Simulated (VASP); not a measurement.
Crystal: Nb5O.

```
Nb O
1.0
     5.11071    0.00000    0.00000
    -2.55535    4.42600    0.00000
     0.00000    0.00000    4.26870
Nb O
5 1
Direct
  0.33333 0.66667 0.00000
  0.66667 0.33333 0.00000
  0.50000 0.00000 0.50000
  0.50000 0.50000 0.50000
  0.00000 0.50000 0.50000
  0.00000 0.00000 0.00000
```

The cell was generated, and may not be a known phase.

- Program: VASP 6.6.1
- Task: relaxation of cell and atoms
- Functional: PBE
- Potentials or basis: VASP PAW PBE potentials, release 64 (Nb_sv, O)
- Cutoff: 600 eV
- k mesh: 6 × 6 × 4
- Occupations: gaussian, width 0.1 eV
- Spin: no spin polarisation

At the start: pressure 34.2 GPa; volume 16.09 Å³/atom.

Question: Where does the relaxation end?

Answer: Over 15 steps the energy falls by 360.4 meV/atom and the volume is 19.31 Å³/atom (+20.0 %); space group P6/mmm (No. 191, to 0.1 Å) before and after.

Step by step:
```tsv
step	energy change (eV)	largest force (eV/Å)	pressure (GPa)	volume (Å³)
1	0.0000	0.0000	34.19	96.56
2	0.4164	0.0000	-18.79	152.63
3	-2.0997	0.0000	-1.62	119.56
4	-2.1054	0.0000	-0.56	118.47
5	-2.1056	0.0000	-0.09	118.00
6	-2.1195	0.0000	0.07	117.53
7	-2.1347	0.0000	0.72	116.36
8	-2.1372	0.0000	1.06	115.87
9	-2.1430	0.0000	-0.99	117.77
10	-2.1440	0.0000	-0.42	117.24
11	-2.1476	0.0000	-0.53	117.21
12	-2.1572	0.0000	-0.79	117.08
13	-2.1397	0.0000	-0.82	116.60
14	-2.1593	0.0000	-0.85	117.02
15	-2.1623	0.0000	0.20	115.88
```

Final structure:
```xyz
6
Lattice="5.1470 0.0000 0.0000 -2.5735 4.4574 0.0000 0.0000 0.0000 5.0508" Properties=species:S:1:pos:R:3 pbc="T T T"
Nb    0.0000    2.9716    5.0508
Nb    2.5735    1.4858    0.0000
Nb    0.0000    4.4574    2.5254
Nb    1.2867    2.2287    2.5254
Nb    3.8602    2.2287    2.5254
O     2.5735    4.4574    0.0000
```

Caveat: the k points lie up to 0.31 Å⁻¹ apart in the final cell, too coarse for converged energies and pressures of a metal; the volume moved by over 15 % at a fixed basis, so the end points are rough.

Run time: the PBE cell relaxation behind this (6 atoms in its input) took 13 min on one MPI rank of AMD EPYC 9R45 (Zen 5). The command was `mpirun -np 1 vasp_std > vasp.out`. The host was shared with other jobs, which can slow a run.
